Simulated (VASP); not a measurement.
Hf8O15 (a cell with a defect):

```
Hf O
1.0
     0.00000    5.06970    5.10173
     5.29432    0.00000    5.10173
     5.29432    5.06970    0.00000
Hf O
8 15
Direct
  0.24502 0.00147 0.02516
  0.75375 0.50291 0.52292
  0.23144 0.48049 0.01262
  0.77579 0.97876 0.48578
  0.22945 0.01744 0.51442
  0.72324 0.53347 0.01088
  0.24855 0.49761 0.46528
  0.74510 0.00999 0.96338
  0.03176 0.31790 0.05667
  0.54769 0.83267 0.53626
  0.90851 0.96568 0.16246
  0.11067 0.38341 0.36037
  0.60440 0.89303 0.84986
  0.34843 0.64439 0.10283
  0.85653 0.14566 0.59617
  0.14419 0.84225 0.41138
  0.52051 0.38498 0.79470
  0.40039 0.08285 0.15956
  0.89277 0.58581 0.65808
  0.22629 0.16755 0.70942
  0.73363 0.65867 0.20286
  0.08847 0.79845 0.82985
  0.57844 0.30075 0.34628
```

Base run:

* Program: VASP 6.6.1
* Functional: r2SCAN
* Potentials or basis: VASP PAW PBE potentials, release 64 (Hf_pv, O)
* Cutoff: 580 eV
* k mesh: 1 × 1 × 1, shifted
* Occupations: fermi-dirac, width 0.01 eV
* Spin: no spin polarisation

Its results: band gap on the k mesh 0.72 eV; pressure -6.6 GPa; largest force 0.487 eV/Å.

**Question.** The run is repeated on the same cell with these changes: functional from r2SCAN to LDA; potentials or basis from VASP PAW PBE potentials, release 64 (Hf_pv, O) to VASP PAW LDA potentials, release 64 (Hf_pv, O); cutoff from 580 eV to 520 eV. What comes out?

**Answer.** Band gap on the k mesh 0.55 eV; pressure -13.1 GPa; largest force 0.780 eV/Å.

Caveats: spin-orbit coupling is left out, which moves the levels of the heavy elements; the PAW data sets were made with another functional, which shifts forces and pressure a little (at least some runs).

A k mesh can miss the band edges.

Wall time of the runs with 23 atoms in the input: LDA single point, 3.5 min on one MPI rank of Intel Xeon (Emerald Rapids); r2SCAN single point, 21 min on one MPI rank of Intel Xeon 8481C. Launch command: `mpirun -np 1 vasp_std > vasp.out`. The times give a sense of scale, and aren't a controlled comparison. The hosts were shared, so the times are rough.
